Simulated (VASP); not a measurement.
# Pt (a cell with a defect) in VASP: relaxation of the atoms with PBE

Aim: the relaxation of the atoms of Pt (a cell with a defect) with PBE.

All numbers are computed with VASP 6.6.1; they aren't measurements. Logs are shortened: lines on timing, memory, paths and dates and some standing lists are left out, and cuts for length are marked.

### Step 1. The cell of the first run

The cell holds a defect, 26 atoms: a = 8.422 Å, b = 8.422 Å, c = 8.422 Å, α = 60.00°, β = 60.00°, γ = 60.00°.

### Step 2. Relaxation of the atoms, PBE (atoms taken out)

INCAR reads:

```
PREC = Accurate
ENCUT = 520
EDIFF = 1E-6
ISMEAR = 0
SIGMA = 0.1
LREAL = Auto
LASPH = T
NELM = 60
ALGO = Fast
ISIF = 2
LWAVE = F
LCHARG = F
GGA = PE
IBRION = 2
NSW = 65
EDIFFG = -0.025
LUSENCCL = F
```

KPOINTS reads:

```
Automatic mesh
0
Gamma
  4 4 4
```

POSCAR reads:

```
Pt
1.0
    0.0000000000      5.9553460791      5.9553460791
    5.9553460791      0.0000000000      5.9553460791
    5.9553460791      5.9553460791      0.0000000000
Pt
26
Direct
    0.0000000000      0.0000000000      0.3333333333
    0.0000000000      0.0000000000      0.6666666667
    0.0000000000      0.3333333333      0.0000000000
    0.0000000000      0.3333333333      0.3333333333
    0.0000000000      0.3333333333      0.6666666667
    0.0000000000      0.6666666667      0.0000000000
    0.0000000000      0.6666666667      0.3333333333
    0.0000000000      0.6666666667      0.6666666667
    0.3333333333      0.0000000000      0.0000000000
    0.3333333333      0.0000000000      0.3333333333
    0.3333333333      0.0000000000      0.6666666667
    0.3333333333      0.3333333333      0.0000000000
    0.3333333333      0.3333333333      0.3333333333
    0.3333333333      0.3333333333      0.6666666667
    0.3333333333      0.6666666667      0.0000000000
    0.3333333333      0.6666666667      0.3333333333
    0.3333333333      0.6666666667      0.6666666667
    0.6666666667      0.0000000000      0.0000000000
    0.6666666667      0.0000000000      0.3333333333
    0.6666666667      0.0000000000      0.6666666667
    0.6666666667      0.3333333333      0.0000000000
    0.6666666667      0.3333333333      0.3333333333
    0.6666666667      0.3333333333      0.6666666667
    0.6666666667      0.6666666667      0.0000000000
    0.6666666667      0.6666666667      0.3333333333
    0.6666666667      0.6666666667      0.6666666667
```

Potentials or basis: VASP PAW PBE potentials, release 64 (Pt).

The run is started by

```
cat potpaw_PBE.64/Pt/POTCAR > POTCAR
mpirun -np 1 vasp_std > vasp.out
```

OUTCAR:

```text
PREC = Accurate
   ENCUT = 520
   EDIFF = 1E-6
   ISMEAR = 0
   LREAL = Auto
   LASPH = T
   NELM = 60
   ISIF = 2
   GGA = PE
   IBRION = 2
   NSW = 65
   EDIFFG = -0.025

 ion  position               nearest neighbor table
   1  0.000  0.000  0.333-   3 2.81   4 2.81   7 2.81   9 2.81  10 2.81  16 2.81  19 2.81  22 2.81
                            20 2.81   8 2.81   2 2.81
   2  0.000  0.000  0.667-   5 2.81   6 2.81   8 2.81  11 2.81  17 2.81  18 2.81  20 2.81  23 2.81
                            10 2.81   4 2.81   1 2.81
   3  0.000  0.333  0.000-   1 2.81   4 2.81   5 2.81   9 2.81  12 2.81  14 2.81  21 2.81  22 2.81
                             8 2.81  24 2.81   6 2.81
   4  0.000  0.333  0.333-   1 2.81   3 2.81  10 2.81  12 2.81  13 2.81  22 2.81   2 2.81   6 2.81
                            23 2.81  25 2.81   5 2.81   7 2.81
   5  0.000  0.333  0.667-   2 2.81   3 2.81  11 2.81  14 2.81  21 2.81  23 2.81  13 2.81  26 2.81
                             4 2.81   7 2.81   8 2.81
   6  0.000  0.667  0.000-   2 2.81   7 2.81   8 2.81  15 2.81  17 2.81  18 2.81  24 2.81  25 2.81
                            12 2.81   4 2.81   3 2.81
   7  0.000  0.667  0.333-   1 2.81   6 2.81  15 2.81  16 2.81  19 2.81  25 2.81  13 2.81  26 2.81
                             5 2.81   4 2.81   8 2.81
   8  0.000  0.667  0.667-   2 2.81   6 2.81  17 2.81  20 2.81  24 2.81  26 2.81   3 2.81   1 2.81
                            14 2.81  16 2.81   5 2.81   7 2.81
   9  0.333  0.000  0.000-   1 2.81   3 2.81  10 2.81  11 2.81  12 2.81  14 2.81  15 2.81  16 2.81
[... 21 lines left out ...]
  20  0.667  0.000  0.667-   2 2.81   8 2.81  18 2.81  23 2.81  24 2.81  26 2.81  22 2.81   9 2.81
                            14 2.81   1 2.81  11 2.81  19 2.81
  21  0.667  0.333  0.000-   3 2.81   5 2.81  18 2.81  19 2.81  22 2.81  23 2.81  13 2.81  26 2.81
                            15 2.81  24 2.81  12 2.81
  22  0.667  0.333  0.333-   1 2.81   3 2.81   4 2.81  19 2.81  21 2.81  20 2.81  24 2.81  14 2.81
                            16 2.81  23 2.81  13 2.81  25 2.81
  23  0.667  0.333  0.667-   2 2.81   5 2.81  18 2.81  20 2.81  21 2.81  12 2.81   4 2.81  17 2.81
                            14 2.81  22 2.81  25 2.81  26 2.81
  24  0.667  0.667  0.000-   6 2.81   8 2.81  18 2.81  20 2.81  25 2.81  26 2.81   9 2.81  22 2.81
                            16 2.81   3 2.81  21 2.81  15 2.81
  25  0.667  0.667  0.333-   6 2.81   7 2.81  18 2.81  19 2.81  24 2.81  10 2.81   4 2.81  17 2.81
                            22 2.81  23 2.81  16 2.81  26 2.81
  26  0.667  0.667  0.667-   8 2.81  20 2.81  24 2.81  11 2.81  15 2.81  19 2.81   7 2.81  21 2.81
                             5 2.81  23 2.81  17 2.81  25 2.81

  LATTYP: Found a face centered cubic cell.
 ALAT       =    11.9106921582

  Lattice vectors:

 A1 = (   0.0000000000,   5.9553460791,   5.9553460791)
 A2 = (   5.9553460791,   0.0000000000,   5.9553460791)
 A3 = (   5.9553460791,   5.9553460791,   0.0000000000)

Analysis of symmetry for initial positions (statically):
=====================================================================
 Subroutine PRICEL returns:
 Original cell was already a primitive cell.

 Routine SETGRP: Setting up the symmetry group for a
 face centered cubic supercell.

 Subroutine GETGRP returns: Found 48 space group operations
 (whereof 48 operations were pure point group operations)
 out of a pool of 48 trial point group operations.

The static configuration has the point symmetry O_h .

Analysis of symmetry for dynamics (positions and initial velocities):
=====================================================================
 Subroutine PRICEL returns:
 Original cell was already a primitive cell.

 Routine SETGRP: Setting up the symmetry group for a
 face centered cubic supercell.

 Subroutine GETGRP returns: Found 48 space group operations
 (whereof 48 operations were pure point group operations)
 out of a pool of 48 trial point group operations.

The dynamic configuration has the point symmetry O_h .

 Subroutine INISYM returns: Found 48 space group operations
 (whereof 48 operations are pure point group operations),
 and found     1 'primitive' translations

----------------------------------------------------------------------------------------

                                     Primitive cell

  volume of cell :     422.4264

  direct lattice vectors                    reciprocal lattice vectors
     0.000000000  5.955346079  5.955346079    -0.083958177  0.083958177  0.083958177
     5.955346079  0.000000000  5.955346079     0.083958177 -0.083958177  0.083958177
     5.955346079  5.955346079  0.000000000     0.083958177  0.083958177 -0.083958177

  length of vectors
     8.422131194  8.422131194  8.422131194     0.145419828  0.145419828  0.145419828

  position of ions in fractional coordinates (direct lattice)
[... 72 lines left out ...]
     0.036354957  0.036354957  0.036354957

  Shift w.r.t. Gamma in fractional coordinates (k-lattice)
     0.000000000  0.000000000  0.000000000

 Subroutine IBZKPT returns following result:
 ===========================================

 Found      8 irreducible k-points:

 Following reciprocal coordinates:
            Coordinates               Weight
  0.000000  0.000000  0.000000      1.000000
  0.250000  0.000000  0.000000      8.000000
  0.500000  0.000000  0.000000      4.000000
  0.250000  0.250000  0.000000      6.000000
  0.500000  0.250000  0.000000     24.000000
 -0.250000  0.250000  0.000000     12.000000
  0.500000  0.500000  0.000000      3.000000
 -0.250000  0.500000  0.250000      6.000000
   k-points           NKPTS =      8   k-points in BZ     NKDIM =      8   number of bands    NBANDS=    156
   number of dos      NEDOS =    301   number of ions     NIONS =     26
   total plane-waves  NPLWV = 262144
   dimension x,y,z NGX =    64 NGY =   64 NGZ =   64
   dimension x,y,z NGXF=   128 NGYF=  128 NGZF=  128
   ions per type =              26
   NGX,Y,Z   is equivalent  to a cutoff of  12.63, 12.63, 12.63 a.u.
   NGXF,Y,Z  is equivalent  to a cutoff of  25.27, 25.27, 25.27 a.u.
 SYSTEM =  unknown system
   PREC   = accura    normal or accurate (medium, high low for compatibility)
   ISTART =      0    job   : 0-new  1-cont  2-samecut
   ICHARG =      2    charge: 1-file 2-atom 10-const
   ISPIN  =      1    spin polarized calculation?
   LNONCOLLINEAR =      F non collinear calculations
   LSORBIT =      F    spin-orbit coupling
   LASPH  =      T    aspherical Exc in radial PAW
   ENCUT  =  520.0 eV  38.22 Ry    6.18 a.u.  15.66 15.66 15.66*2*pi/ulx,y,z
   NELM   =     60;   NELMIN=  2; NELMDL= -5     # of ELM steps
   EDIFF  = 0.1E-05   stopping-criterion for ELM
   LREAL  =      T    real-space projection
   EDIFFG = -.3E-01   stopping-criterion for IOM
   NSW    =     65    number of steps for IOM
   IBRION =      2    ionic relax: 0-MD 1-quasi-New 2-CG
   NFREE  =      1    steps in history (QN), initial steepest desc. (CG)
   ISIF   =      2    stress and relaxation
   ISYM   =      2    0-nonsym 1-usesym 2-fastsym
   POTIM  = 0.5000    time-step for ionic-motion
   TEBEG  =    0.0;   TEEND  =   0.0 temperature during run
   PSTRESS=    0.0 pullay stress
   NELECT =     260.0000    total number of electrons
   NUPDOWN=      -1.0000    fix difference up-down
   EMIN   =  10.00;   EMAX   =-10.00  energy-range for DOS
   EFERMI =   0.00;   METHOD = LEGACY
   ISMEAR =     0;   SIGMA  =   0.10  broadening in eV -4-tet -1-fermi 0-gaus
   EFERMI_NEDOS =   21; number of points for ismear=-14 and -15
   IALGO  =     68    algorithm
   IMIX   =      4    mixing-type and parameters
     AMIX     =   0.40;   BMIX     =  1.00
     AMIX_MAG =   1.60;   BMIX_MAG =  1.00
  volume/ion in A,a.u.               =      16.25       109.64
  Fermi-wavevector in a.u.,A,eV,Ry     =   1.392565  2.631567 26.384941  1.939238
  Thomas-Fermi vector in A             =   2.516296
   LORBIT       =      0    0 simple, 1 ext, 2 COOP (PROOUT), +10 PAW based schemes
   GGA     = PE    functional components
   LHFCALC =     F    Hartree Fock is set to
   AEXX    =    0.0000 exact exchange contribution
   IVDW    =     0    specifies the selected vdW correction
   LEPSILON=     F    determine dielectric tensor
   LRPA    =     F    only Hartree local field effects (RPA)
 conjugate gradient relaxation of ions
 non-spin polarized calculation
 RMM-DIIS sequential band-by-band and
 Gauss-broadening in eV      SIGMA  =   0.10
  energy-cutoff  :      520.00
  volume of cell :      422.43
 maximum number of plane-waves:     11414
 NGX is ok and might be reduce to    64

--------------------------------------- Ionic step        1  -------------------------------------------

 number of electron     260.0000004 magnetization

 Free energy of the ion-electron system (eV)
  ---------------------------------------------------
  ext. energy  EPLUGINS =         0.00000000
  ---------------------------------------------------
  free energy    TOTEN  =      -157.79750734 eV

  energy without entropy =     -157.56831397  energy(sigma->0) =     -157.68291066

------------------------ aborting loop because EDIFF is reached ----------------------------------------

  FORCE on cell =-STRESS in cart. coord.  units (eV):
  Direction    XX          YY          ZZ          XY          YZ          ZX
  --------------------------------------------------------------------------------------
  -------------------------------------------------------------------------------------
  Total       -9.2754273     -9.2754273     -9.2754273      0.0000000     -0.0000000      0.0000000
  in kB      -35.1798107    -35.1798107    -35.1798107      0.0000000     -0.0000000      0.0000000
  external PRESSURE =     -35.1798107 kB  Pullay stress =       0.0000000 kB
[... 227 lines left out ...]
--------------------------------------- Ionic step        5  -------------------------------------------

 number of electron     260.0000000 magnetization

 Free energy of the ion-electron system (eV)
  ---------------------------------------------------
  ext. energy  EPLUGINS =         0.00000000
  ---------------------------------------------------
  free energy    TOTEN  =      -158.09005831 eV

  energy without entropy =     -157.85764213  energy(sigma->0) =     -157.97385022

 E-fermi :   9.9375     XC(G=0): -12.9988

 val. band max:        9.9353898816   @ k =   0.5000   0.0000   0.0000
 cond. band min:       9.9401112932   @ k =   0.2500   0.0000   0.0000
 fundamental gap:      0.0047214116
 Fermi energy:         9.9374711611

 k-point     1 :       0.0000    0.0000    0.0000
  band No.  band energies     occupation
      1       0.3630      2.00000
      2       2.8565      2.00000
      3       2.8565      2.00000
      4       2.8565      2.00000
      5       2.8596      2.00000
      6       3.0426      2.00000
[... 1149 lines left out ...]
    141      11.9738      0.00000
    142      11.9738      0.00000
 [bands above 142 left out]

------------------------ aborting loop because EDIFF is reached ----------------------------------------

  FORCE on cell =-STRESS in cart. coord.  units (eV):
  Direction    XX          YY          ZZ          XY          YZ          ZX
  --------------------------------------------------------------------------------------
  -------------------------------------------------------------------------------------
  Total      -11.2872944    -11.2872944    -11.2872944     -0.0000000      0.0000000     -0.0000000
  in kB      -42.8104138    -42.8104138    -42.8104138     -0.0000000      0.0000000     -0.0000000
  external PRESSURE =     -42.8104138 kB  Pullay stress =       0.0000000 kB
[... 41 lines left out ...]
  FREE ENERGIE OF THE ION-ELECTRON SYSTEM (eV)
  ---------------------------------------------------
  free  energy   TOTEN  =      -158.0900583142 eV

  energy  without entropy=     -157.8576421289  energy(sigma->0) =     -157.97385022

 reached required accuracy - stopping structural energy minimisation
```

Wall time 18 min (1 × NVIDIA H100 80GB with 1 thread of Intel Xeon Platinum 8481C at 2.70GHz (Sapphire Rapids), shared host); peak memory 1.6 GiB.

What came out:

| Item | Value |
| --- | --- |
| Free energy | -158.0901 eV |
| Energy gained by relaxing | 11.3 meV/atom |
| Ionic steps | 5 |
| Pressure after relaxing | -4.3 GPa |
| Largest force after relaxing | 0.017 eV/Å |
| Band gap on the k mesh | zero (bands 130 and 131 overlap by 0.74 eV) |

Forces on the atoms (eV/Å):
```
Pt  -0.002 -0.002  0.000
Pt   0.002  0.002  0.000
Pt  -0.002  0.000 -0.002
Pt  -0.004  0.004  0.004
Pt   0.000  0.002 -0.002
Pt   0.002  0.000  0.002
Pt   0.000 -0.002  0.002
Pt   0.004 -0.004 -0.004
Pt   0.000 -0.002 -0.002
Pt   0.004 -0.004  0.004
Pt   0.002  0.000 -0.002
Pt   0.004  0.004 -0.004
Pt  -0.004 -0.004 -0.004
Pt   0.000  0.000  0.017
Pt   0.002 -0.002  0.000
Pt   0.000  0.017  0.000
Pt  -0.017  0.000  0.000
Pt   0.000  0.002  0.002
Pt  -0.002  0.000  0.002
Pt  -0.004  0.004 -0.004
Pt  -0.002  0.002  0.000
Pt   0.017  0.000  0.000
Pt   0.000 -0.017  0.000
Pt  -0.004 -0.004  0.004
Pt   0.000  0.000 -0.017
Pt   0.004  0.004  0.004
```

The path:
```tsv
step	energy change (eV)	largest force (eV/Å)	pressure (GPa)
1	0.0000	0.7701	-3.52
2	-0.2485	0.2948	-4.10
3	-0.2903	0.0967	-4.26
4	-0.2904	0.1030	-4.26
5	-0.2926	0.0174	-4.28
```

Final structure:
```
Pt
1.0
     0.00000    5.95535    5.95535
     5.95535    0.00000    5.95535
     5.95535    5.95535    0.00000
Pt
26
Direct
  0.00000 0.00000 0.32604
  0.00000 0.00000 0.67396
  0.00000 0.32604 0.00000
  0.00003 0.33332 0.33332
  0.00000 0.32604 0.67396
  0.00000 0.67396 0.00000
  0.00000 0.67396 0.32604
  0.99997 0.66668 0.66668
  0.32604 0.00000 0.00000
  0.33332 0.00003 0.33332
  0.32604 0.00000 0.67396
  0.33332 0.33332 0.00003
  0.33332 0.33332 0.33332
  0.33206 0.33206 0.66794
  0.32604 0.67396 0.00000
  0.33206 0.66794 0.33206
  0.33206 0.66794 0.66794
  0.67396 0.00000 0.00000
  0.67396 0.00000 0.32604
  0.66668 0.99997 0.66668
  0.67396 0.32604 0.00000
  0.66794 0.33206 0.33206
  0.66794 0.33206 0.66794
  0.66668 0.66668 0.99997
  0.66794 0.66794 0.33206
  0.66668 0.66668 0.66668
```

Caveat: the cell differs from its parent crystal (atoms taken out); spin-orbit coupling is left out, which moves the levels of the heavy elements.
